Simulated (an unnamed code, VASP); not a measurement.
# TeW: VASP beside the unnamed code

```
W Te
1.0
     0.00000    2.91242    2.91242
     2.91242    0.00000    2.91242
     2.91242    2.91242    0.00000
W Te
1 1
Direct
  0.00000 0.00000 0.00000
  0.25000 0.25000 0.25000
```

Alike in both runs: task relaxation of cell and atoms; functional PBE; k mesh 6 × 6 × 6; occupations gaussian, width 0.1 eV; collinear spin.

|  | VASP | unnamed code |
| --- | --- | --- |
| version | VASP 6.6.1 | unnamed code |
| potentials or method | VASP PAW PBE potentials, release 64 (W_sv, Te), cutoff 600 eV | scalar-relativistic, plane waves, PAW |
| valence electrons in the cell | 20 | 30 |

VASP gave:

* gap on the k mesh at the Fermi level, each at its own relaxed structure (eV): none
* net moment per atom (μB): 0.70
* size of the moment on the site where the two differ most (μB): 1.10
* relaxed volume (Å³/atom): 28.74
* relaxed cell length with the largest relative difference (Å): 4.332

Problem. Which values does the unnamed code return?

Solution. gap on the k mesh at the Fermi level, each at its own relaxed structure (eV): none; net moment per atom (μB): 0.70; size of the moment on the site where the two differ most (μB): 0.95; relaxed volume (Å³/atom): 28.67; relaxed cell length with the largest relative difference (Å): 4.328.

Site moments also hang on the region over which each program counts them. A gap of «none» marks a metal or a gap that the smearing closes. VASP's potentials hold 20 valence electrons a cell and the unnamed code's 30, so a difference there can come from the potentials and not from the codes.

Spin-orbit coupling is off throughout. Noted on VASP's run: the volume moved by over 15 %.

Time and hardware:

|  | VASP | unnamed code |
| --- | --- | --- |
| wall time | not given | 20 s |
| run on | 1 core | 1 thread |
| processor | AMD EPYC 9R45 (Zen 5) | Intel Xeon Platinum 8488C (Sapphire Rapids) |
| launch command | `mpirun -np 1 vasp_std > vasp.out` | `dft run input.yaml --threads 1 --pin off --max-ram 2560MiB --backend cpu --events-out ev --progress --plain --runs-dir out` |

Each run was timed once on a shared host, so it is rough. The unnamed code's time covers its whole relaxation, of 4 steps. The unnamed code was a development build.
